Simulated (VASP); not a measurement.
CaB6, 7 atoms in the cell. It takes space group Pm-3m (No. 221, cubic). The conventional cell has a = 4.169 Å, b = 4.169 Å, c = 4.169 Å, α = 90.00°, β = 90.00°, γ = 90.00°. Within 4.0 Å of Ca (site symmetry m-3m) lie 24 B at 3.06 Å. B (site symmetry 4mm) has 5 B at 1.67 to 1.77 Å within 2.2 Å. 

| Item | Value |
| --- | --- |
| Program | VASP 6.6.1 |
| Task | single point |
| Functional | PBEsol |
| Potentials or basis | VASP PAW PBE potentials, release 64 (Ca_sv, B) |
| Cutoff | 420 eV |
| k mesh | 6 × 6 × 6 |
| Occupations | fermi-dirac, width 0.0784 eV |
| Spin | no spin polarisation |
| Dipole correction | no |
| k mesh for the DOS | 9 × 9 × 9 |
| Occupations for the DOS | tetrahedron |
| Further INCAR settings | ALGO = Normal; EDIFF = 1e-06; NBANDS = 23 |

Potentials or basis: VASP PAW PBE potentials, release 64 (Ca_sv, B).

The run is started by

```sh
$ cat potpaw_PBE.64/Ca_sv/POTCAR potpaw_PBE.64/B/POTCAR > POTCAR
$ cp INCAR.step1 INCAR
$ cp KPOINTS.step1 KPOINTS
$ mpirun -np 1 vasp_std > vasp.out
$ cp INCAR.step2 INCAR
$ cp KPOINTS.step2 KPOINTS
$ mpirun -np 1 vasp_std > vasp.out
```

Hardware: 1 thread of Intel Xeon 8481C, with other jobs on the host.

Q: Estimate the wall time of this run.

A: It took 52 s on 1 thread of Intel Xeon 8481C, with other jobs on the host, peak memory 0.17 GiB. Counts: k points 35.
